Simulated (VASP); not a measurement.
Wanted: the native input for a VASP 6.6.1 run.

* Task: relaxation of cell and atoms
* Functional: PBE
* Potentials or basis: VASP PAW PBE potentials, release 64 (K_sv, Rb_sv)
* Cutoff: 500 eV
* k mesh: 5 × 5 × 5
* Occupations: gaussian, width 0.2 eV
* Spin: no spin polarisation
* Dipole correction: no
* Further INCAR settings: ALGO = Normal; EDIFF = 1e-07; IBRION = 2; EDIFFG = -0.08; NSW = 36; ISIF = 3

The structure of KRb lies in POSCAR:

```
KRb
1.0
    0.0000000000      3.3694713900      3.3694713900
    3.3694713900      0.0000000000      3.3694713900
    3.3694713900      3.3694713900      0.0000000000
K Rb
1 1
Direct
    0.0000000000      0.0000000000      0.0000000000
    0.5000000000      0.5000000000      0.5000000000
```

The cell was generated, and may not be a known phase.

These files were run (other wordings do the same):

INCAR

```
SYSTEM = KRb
PREC = Accurate
ENCUT = 500
EDIFF = 1E-7
ISMEAR = 0
SIGMA = 0.2
LREAL = .FALSE.
LASPH = .TRUE.
NELM = 120
ALGO = Normal
ISIF = 3
LWAVE = .FALSE.
LCHARG = .FALSE.
GGA = PE
IBRION = 2
NSW = 36
EDIFFG = -0.08
GGA_COMPAT = .FALSE.
NELMIN = 4
```

KPOINTS

```
regular mesh
0
G
  5 5 5
  0 0 0
```

Potentials or basis: VASP PAW PBE potentials, release 64 (K_sv, Rb_sv).

Run with:

```console
$ cat potpaw_PBE.64/K_sv/POTCAR potpaw_PBE.64/Rb_sv/POTCAR > POTCAR
$ mpirun -np 1 vasp_std > vasp.out
```

Results of the run:

The relaxed volume is 86.02 Å³/atom, the relaxed cell is a = 6.243 Å, b = 6.243 Å, c = 6.243 Å, α = 60.00°, β = 60.00°, γ = 60.00° and the space group after relaxing (to 0.1 Å) is Fm-3m (No. 225). The energy gained by relaxing is 747.8 meV/atom. The ionic steps are 5 and the pressure after relaxing is 0.0 GPa. The band gap on the k mesh is zero (bands 9 and 10 overlap by 0.08 eV).

Caveat: the volume moved by over 15 % at a fixed basis, so the end points are rough.

Run time: 61 s on 1 thread of Intel(R) Xeon(R) Processor (Emerald Rapids) (shared host), peak memory 0.21 GiB.
